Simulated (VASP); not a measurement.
A run of VASP 6.6.1 is set up as follows.

Contents of INCAR:

```
SYSTEM = BN
PREC = Accurate ; ENCUT = 600
EDIFF = 1E-6 ; ISMEAR = 0
SIGMA = 0.05 ; LREAL = .False.
LASPH = .True. ; NELM = 120
ALGO = Normal ; ISIF = 2
LWAVE = .False. ; LCHARG = .False.
GGA = PE ; NBANDS = 16
GGA_COMPAT = .False.
```

File KPOINTS:

```
regular mesh
0
Gamma
  12 12 6
  0 0 0
```

POSCAR

```
BN
1.0
    2.6266166594      0.0000000000      0.0000000000
   -1.3133083297      2.2747167531      0.0000000000
    0.0000000000      0.0000000000      3.9961345856
B N
2 2
Direct
    0.6666666667      0.3333333333      0.9998064452
    0.3333333333      0.6666666667      0.4998064452
    0.6666666667      0.3333333333      0.6370291364
    0.3333333333      0.6666666667      0.1370291364
```

Potentials or basis: VASP PAW PBE potentials, release 64 (B, N).

Run with:

```console
$ cat potpaw_PBE.64/B/POTCAR potpaw_PBE.64/N/POTCAR > POTCAR
$ mpirun -np 1 vasp_std > vasp.out
```

**Question.** Predict the largest force.

**Answer.** 2.046 eV/Å.

**Question.** Predict the pressure.

**Answer.** 7.3 GPa.

**Question.** Predict the band gap on the k mesh.

**Answer.** 4.75 eV (least direct gap 7.16 eV).

Forces on the atoms (eV/Å):
```
B    0.000  0.000  2.046
B    0.000  0.000  2.046
N    0.000  0.000 -2.046
N    0.000  0.000 -2.046
```

Caveat: the stress differs along the axes, from -24 to 70 GPa; forces of over 1 eV/Å act on the atoms, so gaps and moduli don't describe the material at rest. A k mesh can miss the band edges.

Run time: the PBE single point behind this (4 atoms in its input) took 34 s of wall time on one MPI rank of Intel Xeon 8481C. The host was shared, so the time is rough.
